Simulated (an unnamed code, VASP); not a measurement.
# One calculation of GaC2, two programs

```xyz
6
Lattice="4.1156 0.0000 0.0000 0.0000 5.0160 0.0000 0.0000 0.0000 3.2644" Properties=species:S:1:pos:R:3 pbc="T T T"
Ga    0.0000    0.0000    0.0000
Ga    2.0578    2.5080    1.6322
C     0.4568    2.0492    0.0000
C     3.6588    2.9668    0.0000
C     2.5147    0.4588    1.6322
C     1.6010    4.5572    1.6322
```

Alike in both runs: functional PBE; k mesh 4 × 4 × 6; occupations gaussian, width 0.1 eV; no spin polarisation.

The unnamed code relaxed the structure, and its values are those at the end. VASP's run is a single point on that final structure, the one shown.

|  | VASP | unnamed code |
| --- | --- | --- |
| version | VASP 6.6.1 | unnamed code |
| potentials or method | VASP PAW PBE potentials, release 64 (Ga_d, C_h) | scalar-relativistic, plane waves, PAW |
| plane-wave cutoff (eV) | 1300 | 420 |
| valence electrons in the cell | 42 | 42 |

The unnamed code gave:

```
gap on the k mesh at the Fermi level (eV) : none
pressure (GPa)                            : 0.0
rms of the force components (eV/Å)        : 0.001
```

What did VASP give for the same quantities?

gap on the k mesh at the Fermi level (eV): none; pressure (GPa): 0.1; rms of the force components (eV/Å): 0.009.

A gap of «none» marks a metal or a gap that the smearing closes.

The k mesh is coarse, so the values compare programs but aren't converged.

Time and hardware:

|  | unnamed code | VASP |
| --- | --- | --- |
| wall time | 46 s | not given |
| run on | 1 thread | 1 core |
| processor | Arm Neoverse V2 | AMD EPYC 7R43 (Zen 3) |
| launch command | `dft run input.yaml --threads 1 --pin off --max-ram 2560MiB --backend cpu --events-out ev --progress --plain --runs-dir out` | `mpirun -np 1 vasp_std > vasp.out` |

Each time is that of a single run on a shared host, so it is rough. The unnamed code's time covers its whole relaxation, of 12 steps. The unnamed code was a development build.
